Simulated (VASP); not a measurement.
Runs of VASP 6.6.1 on AlNi3. The structure is that of space group Pm-3m (No. 221), or close to it. The cells are those of the table. 

```tsv
cell	k mesh	gap on the mesh (eV)	pressure (GPa)	moment (μB)
a = 3.531, b = 3.576, c = 3.576 Å, 4 atoms	14 × 14 × 14	none	1.0	0.71
a = 3.484 Å, 4 atoms	12 × 12 × 12	none	(a)	0.67
a = 3.531, b = 3.531, c = 3.610 Å, 4 atoms	14 × 14 × 14	none	1.6	0.70
a = 3.422 Å, 4 atoms	12 × 12 × 12	none	29.7	(b)
a = 3.638, b = 3.541, c = 3.541 Å, 4 atoms	14 × 14 × 14	none	(c)	0.71
```

Alike in all rows: task single point; level PBE; potentials or basis VASP PAW PBE potentials, release 64 (Al, Ni); spin collinear, ferromagnetic start; cutoff (eV) 520; smearing gaussian 0.1 eV.

**Question.** Fill in the values left out.

**Answer.** (a) 14.9; (b) 0.62; (c) -0.9.

Caveats: the cell stands under pressure (at least some runs).

A gap of «none» marks levels without a gap at the run's occupations.

Timing: 5 timed runs behind this (PBE single point; inputs of 4 atoms) took 1.8 to 14 min of wall time each (median 9.8 min), on one MPI rank of Intel Xeon 6975P-C (Granite Rapids) or virtual AMD Turin. Launch command: `mpirun -np 1 vasp_std > vasp.out`. The hosts were shared with other jobs.
